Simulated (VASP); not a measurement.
# EuO (Fm-3m) in VASP: settings compared

EuO is run at these levels: PBE, r2SCAN; tasks: single point.

Program: VASP 6.6.1. These are calculated values, not measurements. Logs are shortened: lines on timing, memory, paths and dates and some standing lists are left out, and cuts for length are marked.

## 1. The cell of the first run

The structure is cubic, space group Fm-3m (No. 225). The conventional cell has a = 5.144 Å, b = 5.144 Å, c = 5.144 Å, α = 90.00°, β = 90.00°, γ = 90.00°. Eu (site symmetry m-3m) has 6 O at 2.57 Å within 3.4 Å. O (site symmetry m-3m) has 6 Eu at 2.57 Å within 3.4 Å.

## 2. Single point, PBE, collinear spin, ferromagnetic start

Input file INCAR:

```
SYSTEM = EuO
PREC = Accurate ; ENCUT = 600
EDIFF = 1E-6 ; ISMEAR = 0
SIGMA = 0.05 ; LREAL = .FALSE.
LASPH = .TRUE. ; NELM = 200
ALGO = Normal ; ISIF = 2
LWAVE = .FALSE. ; LCHARG = .FALSE.
ISPIN = 2 ; MAGMOM = 7 0
LORBIT = 11 ; LMAXMIX = 6
GGA = PE ; NBANDS = 22
GGA_COMPAT = .FALSE.
```

Input file KPOINTS:

```
Automatic mesh
0
G
  6 6 6
  0 0 0
```

Input file POSCAR:

```
EuO
1.0
    0.0000000000      2.5719500000      2.5719500000
    2.5719500000      0.0000000000      2.5719500000
    2.5719500000      2.5719500000      0.0000000000
Eu O
1 1
Direct
    0.0000000000      0.0000000000      0.0000000000
    0.5000000000      0.5000000000      0.5000000000
```

Potentials or basis: VASP PAW PBE potentials, release 64 (Eu, O).

Started as:

```bash
> cat potpaw_PBE.64/Eu/POTCAR potpaw_PBE.64/O/POTCAR > POTCAR
> mpirun -np 1 vasp_std > vasp.out
```

OUTCAR:

```text
SYSTEM = EuO
   PREC = Accurate
   ENCUT = 600
   EDIFF = 1E-6
   ISMEAR = 0
   LREAL = .FALSE.
   LASPH = .TRUE.
   NELM = 200
   ISIF = 2
   ISPIN = 2
   LORBIT = 11
   GGA = PE

 ion  position               nearest neighbor table
   1  0.000  0.000  0.000-   2 2.57   2 2.57   2 2.57   2 2.57   2 2.57   2 2.57
   2  0.500  0.500  0.500-   1 2.57   1 2.57   1 2.57   1 2.57   1 2.57   1 2.57

  LATTYP: Found a face centered cubic cell.
 ALAT       =     5.1439000000

  Lattice vectors:

 A1 = (   0.0000000000,   2.5719500000,   2.5719500000)
 A2 = (   2.5719500000,   0.0000000000,   2.5719500000)
 A3 = (   2.5719500000,   2.5719500000,   0.0000000000)

Analysis of symmetry for initial positions (statically):
=====================================================================
 Subroutine PRICEL returns:
 Original cell was already a primitive cell.

 Routine SETGRP: Setting up the symmetry group for a
 face centered cubic supercell.

 Subroutine GETGRP returns: Found 48 space group operations
 (whereof 48 operations were pure point group operations)
 out of a pool of 48 trial point group operations.

The static configuration has the point symmetry O_h .

Analysis of symmetry for dynamics (positions and initial velocities):
=====================================================================
 Subroutine PRICEL returns:
 Original cell was already a primitive cell.

 Routine SETGRP: Setting up the symmetry group for a
 face centered cubic supercell.

 Subroutine GETGRP returns: Found 48 space group operations
 (whereof 48 operations were pure point group operations)
 out of a pool of 48 trial point group operations.

The dynamic configuration has the point symmetry O_h .

Analysis of structural, dynamic, and magnetic symmetry:
=====================================================================
 Subroutine PRICEL returns:
 Original cell was already a primitive cell.

 Routine SETGRP: Setting up the symmetry group for a
 face centered cubic supercell.

 Subroutine GETGRP returns: Found 48 space group operations
 (whereof 48 operations were pure point group operations)
 out of a pool of 48 trial point group operations.

The overall configuration has the point symmetry O_h .

 Subroutine INISYM returns: Found 48 space group operations
 (whereof 48 operations are pure point group operations),
 and found     1 'primitive' translations

----------------------------------------------------------------------------------------

                                     Primitive cell

  volume of cell :      34.0265

  direct lattice vectors                    reciprocal lattice vectors
     0.000000000  2.571950000  2.571950000    -0.194405023  0.194405023  0.194405023
     2.571950000  0.000000000  2.571950000     0.194405023 -0.194405023  0.194405023
     2.571950000  2.571950000  0.000000000     0.194405023  0.194405023 -0.194405023

  length of vectors
     3.637286572  3.637286572  3.637286572     0.336719378  0.336719378  0.336719378

  position of ions in fractional coordinates (direct lattice)
     0.000000000  0.000000000  0.000000000
     0.500000000  0.500000000  0.500000000

  ion indices of the primitive-cell ions
   primitive index   ion index
                 1           1
                 2           2

----------------------------------------------------------------------------------------

 KPOINTS: Automatic mesh

Automatic generation of k-mesh.
 Grid dimensions read from file:
 generate k-points for:    6    6    6

 Generating k-lattice:

  Cartesian coordinates                     Fractional coordinates (reciprocal lattice)
    -0.032400837  0.032400837  0.032400837     0.166666667  0.000000000  0.000000000
     0.032400837 -0.032400837  0.032400837     0.000000000  0.166666667  0.000000000
     0.032400837  0.032400837 -0.032400837     0.000000000  0.000000000  0.166666667

  Length of vectors
     0.056119896  0.056119896  0.056119896

  Shift w.r.t. Gamma in fractional coordinates (k-lattice)
     0.000000000  0.000000000  0.000000000

 Subroutine IBZKPT returns following result:
 ===========================================

 Found     16 irreducible k-points:

 Following reciprocal coordinates:
            Coordinates               Weight
  0.000000  0.000000  0.000000      1.000000
  0.166667  0.000000  0.000000      8.000000
  0.333333  0.000000  0.000000      8.000000
  0.500000  0.000000  0.000000      4.000000
  0.166667  0.166667  0.000000      6.000000
  0.333333  0.166667  0.000000     24.000000
[... 8 lines left out ...]
 -0.333333  0.333333  0.166667     24.000000
 -0.333333  0.500000  0.166667     12.000000
   k-points           NKPTS =     16   k-points in BZ     NKDIM =     16   number of bands    NBANDS=     22
   number of dos      NEDOS =    301   number of ions     NIONS =      2
   total plane-waves  NPLWV =  27000
   dimension x,y,z NGX =    30 NGY =   30 NGZ =   30
   dimension x,y,z NGXF=    60 NGYF=   60 NGZF=   60
   ions per type =               1   1
   NGX,Y,Z   is equivalent  to a cutoff of  13.71, 13.71, 13.71 a.u.
   NGXF,Y,Z  is equivalent  to a cutoff of  27.42, 27.42, 27.42 a.u.
 SYSTEM =  EuO
   PREC   = accura    normal or accurate (medium, high low for compatibility)
   ISTART =      0    job   : 0-new  1-cont  2-samecut
   ICHARG =      2    charge: 1-file 2-atom 10-const
   ISPIN  =      2    spin polarized calculation?
   LNONCOLLINEAR =      F non collinear calculations
   LSORBIT =      F    spin-orbit coupling
   LASPH  =      T    aspherical Exc in radial PAW
   ENCUT  =  600.0 eV  44.10 Ry    6.64 a.u.   7.26  7.26  7.26*2*pi/ulx,y,z
   NELM   =    200;   NELMIN=  2; NELMDL= -5     # of ELM steps
   EDIFF  = 0.1E-05   stopping-criterion for ELM
   LREAL  =      F    real-space projection
   EDIFFG = 0.1E-04   stopping-criterion for IOM
   NSW    =      0    number of steps for IOM
   IBRION =     -1    ionic relax: 0-MD 1-quasi-New 2-CG
   NFREE  =      0    steps in history (QN), initial steepest desc. (CG)
   ISIF   =      2    stress and relaxation
   ISYM   =      2    0-nonsym 1-usesym 2-fastsym
   POTIM  = 0.5000    time-step for ionic-motion
   TEBEG  =    0.0;   TEEND  =   0.0 temperature during run
   PSTRESS=    0.0 pullay stress
   NELECT =      23.0000    total number of electrons
   NUPDOWN=      -1.0000    fix difference up-down
   EMIN   =  10.00;   EMAX   =-10.00  energy-range for DOS
   EFERMI =   0.00;   METHOD = LEGACY
   ISMEAR =     0;   SIGMA  =   0.05  broadening in eV -4-tet -1-fermi 0-gaus
   EFERMI_NEDOS =   21; number of points for ismear=-14 and -15
   IALGO  =     38    algorithm
   IMIX   =      4    mixing-type and parameters
     AMIX     =   0.40;   BMIX     =  1.00
     AMIX_MAG =   1.60;   BMIX_MAG =  1.00
  volume/ion in A,a.u.               =      17.01       114.81
  Fermi-wavevector in a.u.,A,eV,Ry     =   1.436740  2.715045 28.085452  2.064223
  Thomas-Fermi vector in A             =   2.555895
   LORBIT       =     11    0 simple, 1 ext, 2 COOP (PROOUT), +10 PAW based schemes
   GGA     = PE    functional components
   LHFCALC =     F    Hartree Fock is set to
   AEXX    =    0.0000 exact exchange contribution
   IVDW    =     0    specifies the selected vdW correction
   LEPSILON=     F    determine dielectric tensor
   LRPA    =     F    only Hartree local field effects (RPA)
 spin polarized calculation
 Gauss-broadening in eV      SIGMA  =   0.05
  energy-cutoff  :      600.00
  volume of cell :       34.03
 maximum number of plane-waves:      1158
 NGX is ok and might be reduce to    30
   NGX = 15   NGY = 15   NGZ = 15

 number of electron      22.9999999 magnetization       6.9725272

 Free energy of the ion-electron system (eV)
  ---------------------------------------------------
  ext. energy  EPLUGINS =         0.00000000
  ---------------------------------------------------
  free energy    TOTEN  =       -22.02296614 eV

  energy without entropy =      -22.02106002  energy(sigma->0) =      -22.02201308

 E-fermi :   4.6746     XC(G=0): -10.8634

 val. band max:        4.6704681983   @ k =   0.1667   0.1667   0.0000
 cond. band min:       4.7503528414   @ k =   0.0000   0.0000   0.0000
 fundamental gap:      0.0798846431
 Fermi energy:         4.6745567590

 spin component 1

 k-point     1 :       0.0000    0.0000    0.0000
  band No.  band energies     occupation
      1     -36.8268      1.00000
      2     -15.2271      1.00000
      3     -15.2271      1.00000
      4     -15.2271      1.00000
      5     -14.0351      1.00000
      6       0.8307      1.00000
[... 14 lines left out ...]
     21       8.5504      0.00000
     22      13.7467      0.00000
[... 351 lines left out ...]
 k-point    16 :      -0.3333    0.5000    0.1667
  band No.  band energies     occupation
      1     -36.7054      1.00000
      2     -15.9834      1.00000
      3     -15.9134      1.00000
      4     -15.7110      1.00000
      5     -13.4484      1.00000
      6       0.0197      1.00000
[... 14 lines left out ...]
     21      13.4416      0.00000
     22      14.2013      0.00000
 Fermi energy:         4.6745567590

 spin component 2

 k-point     1 :       0.0000    0.0000    0.0000
  band No.  band energies     occupation
      1     -33.7729      1.00000
      2     -14.1196      1.00000
      3     -12.9269      1.00000
      4     -12.9269      1.00000
      5     -12.9269      1.00000
      6       0.8976      1.00000
[... 14 lines left out ...]
     21       9.6696      0.00000
     22      15.6956      0.00000
[... 352 lines left out ...]
  band No.  band energies     occupation
      1     -33.6166      1.00000
      2     -14.7093      1.00000
      3     -13.8465      1.00000
      4     -13.5182      1.00000
      5     -12.5324      1.00000
      6       0.1021      1.00000
[... 14 lines left out ...]
     21      14.6845      0.00000
     22      15.6603      0.00000

------------------------ aborting loop because EDIFF is reached ----------------------------------------

  FORCE on cell =-STRESS in cart. coord.  units (eV):
  Direction    XX          YY          ZZ          XY          YZ          ZX
  --------------------------------------------------------------------------------------
  -------------------------------------------------------------------------------------
  Total       -0.9709983     -0.9709983     -0.9709983     -0.0000000      0.0000000     -0.0000000
  in kB      -45.7205544    -45.7205544    -45.7205544     -0.0000000      0.0000000     -0.0000000
  external PRESSURE =     -45.7205544 kB  Pullay stress =       0.0000000 kB

 VOLUME and BASIS-vectors are now :
 -----------------------------------------------------------------------------
  energy-cutoff  :      600.00
  volume of cell :       34.03
      direct lattice vectors                 reciprocal lattice vectors
     0.000000000  2.571950000  2.571950000    -0.194405023  0.194405023  0.194405023
     2.571950000  0.000000000  2.571950000     0.194405023 -0.194405023  0.194405023
     2.571950000  2.571950000  0.000000000     0.194405023  0.194405023 -0.194405023

 POSITION                                       TOTAL-FORCE (eV/Angst)
 -----------------------------------------------------------------------------------
      0.00000      0.00000      0.00000         0.000000      0.000000      0.000000
      2.57195      2.57195      2.57195         0.000000     -0.000000     -0.000000
 -----------------------------------------------------------------------------------
    total drift:                                0.000000      0.000000      0.000000

  FREE ENERGIE OF THE ION-ELECTRON SYSTEM (eV)
  ---------------------------------------------------
  free  energy   TOTEN  =       -22.0229661401 eV

  energy  without entropy=      -22.0210600199  energy(sigma->0) =      -22.02201308

 total charge

# of ion       s       p       d       f       tot
--------------------------------------------------
    1        2.031   5.763   0.391   6.615  14.800
    2        1.551   3.392   0.000   0.000   4.944
--------------------------------------------------
tot          3.582   9.156   0.391   6.615  19.744

 magnetization (x)

# of ion       s       p       d       f       tot
--------------------------------------------------
    1       -0.012  -0.106   0.143   6.565   6.590
    2       -0.004  -0.093   0.000   0.000  -0.097
--------------------------------------------------
tot         -0.016  -0.200   0.143   6.565   6.493
```

It took 53 s on 1 thread of AMD EPYC 7R43 (Zen 3), shared host; peak memory 0.18 GiB.

Results:

| Item | Value |
| --- | --- |
| Free energy | -22.0230 eV |
| Pressure | -4.6 GPa |
| Band gap on the k mesh | zero (filled and empty bands overlap) |
| Net moment | 6.97 μB per cell |
| Site moments | Eu +6.59; O -0.10 μB |
| Valence electrons inside the program's atomic spheres | Eu 14.80; O 4.94 |

Caveat: the cell stands under tension; spin-orbit coupling is left out, which moves the levels of the heavy elements; a cell with one magnetic atom can't hold antiferromagnetic order, which such compounds often take; semilocal functionals describe open f shells poorly, which spoils levels, moments and volumes. The state reached can hang on the start; a lower one may exist.

## 3. Single point, r2SCAN

This run uses another cell than the first one, of 16.08 Å³/atom.

Input file POSCAR:

```
EuO
1.0
    0.0000000000      2.5238312015      2.5238312015
    2.5238312015      0.0000000000      2.5238312015
    2.5238312015      2.5238312015      0.0000000000
Eu O
1 1
Direct
    0.0000000000      0.0000000000      0.0000000000
    0.5000000000      0.5000000000      0.5000000000
```

Input file INCAR.step1:

```
SYSTEM = EuO
PREC     = Accurate       ! precision mode
ENCUT    = 800            ! plane-wave cutoff, eV
ISMEAR   = 0              ! smearing method
SIGMA    = 0.05           ! smearing width, eV
LREAL    = .FALSE.        ! projectors in reciprocal space
LASPH    = .TRUE.         ! aspherical terms in the spheres
NELM     = 200            ! most SCF steps
NBANDS   = 18             ! bands
GGA      = PE             ! functional
ALGO     = Normal         ! electronic algorithm
EDIFF    = 1E-5           ! SCF threshold, eV
LWAVE    = .TRUE.         ! write WAVECAR
LCHARG   = .FALSE.        ! write CHGCAR
GGA_COMPAT= .FALSE.      
LMAXMIX  = 6              ! l up to which the mixer works
```

Input file INCAR.step2:

```
SYSTEM = EuO
PREC     = Accurate       ! precision mode
ENCUT    = 800            ! plane-wave cutoff, eV
EDIFF    = 1E-6           ! SCF threshold, eV
ISMEAR   = 0              ! smearing method
SIGMA    = 0.05           ! smearing width, eV
LREAL    = .FALSE.        ! projectors in reciprocal space
LASPH    = .TRUE.         ! aspherical terms in the spheres
NELM     = 200            ! most SCF steps
ALGO     = Normal         ! electronic algorithm
ISIF     = 2              ! what is computed and relaxed
LWAVE    = .FALSE.        ! write WAVECAR
LCHARG   = .FALSE.        ! write CHGCAR
METAGGA  = R2SCAN         ! meta-GGA
LMIXTAU  = .TRUE.       
NBANDS   = 18             ! bands
ISTART   = 1            
GGA_COMPAT= .FALSE.      
LMAXMIX  = 6              ! l up to which the mixer works
```

Input file KPOINTS:

```
Automatic mesh
0
G
  12 12 12
  0 0 0
```

Potentials or basis: VASP PAW PBE potentials, release 64 (Eu, O).

Started as:

```bash
> cat potpaw_PBE.64/Eu/POTCAR potpaw_PBE.64/O/POTCAR > POTCAR
> cp INCAR.step1 INCAR
> mpirun -np 1 vasp_std > vasp.out
> cp INCAR.step2 INCAR
> mpirun -np 1 vasp_std > vasp.out
```

Run time: 14 min. Hardware: 1 thread of AMD EPYC 7R43 (Zen 3), shared host; peak memory 0.25 GiB.

The run converged. Its results:

```
Free energy            : -44.2672 eV
Pressure               : -10.6 GPa
Band gap on the k mesh : zero (an odd number of electrons rules out a gap without spin polarisation)
```

Levels at points of the mesh, in eV from the Fermi level:
```
           k point  band 9  band 10  band 11  band 12  band 13  band 14
(0.00, 0.00, 0.00)   -1.10    -1.10    -1.10     0.20     0.59     0.59
(0.50, 0.00, 0.00)   -1.33    -1.33    -1.09     0.09     0.27     0.27
(0.50, 0.50, 0.00)   -1.46    -1.32    -1.13    -1.13     0.15     0.44
```

Caveat: the cell stands under tension; the PAW data sets were made with another functional, which shifts forces and pressure a little; spin-orbit coupling is left out, which moves the levels of the heavy elements; an odd number of electrons without spin polarisation forces a metal; a magnetic or distorted state may lie lower; the run has no spin polarisation; semilocal functionals describe open f shells poorly, which spoils levels, moments and volumes. With open d or f shells a metallic result of r2SCAN can be an artefact of self-interaction; +U or a hybrid may open a gap.

The gap in the log of VASP goes by the Fermi energy; the results here count the filled bands.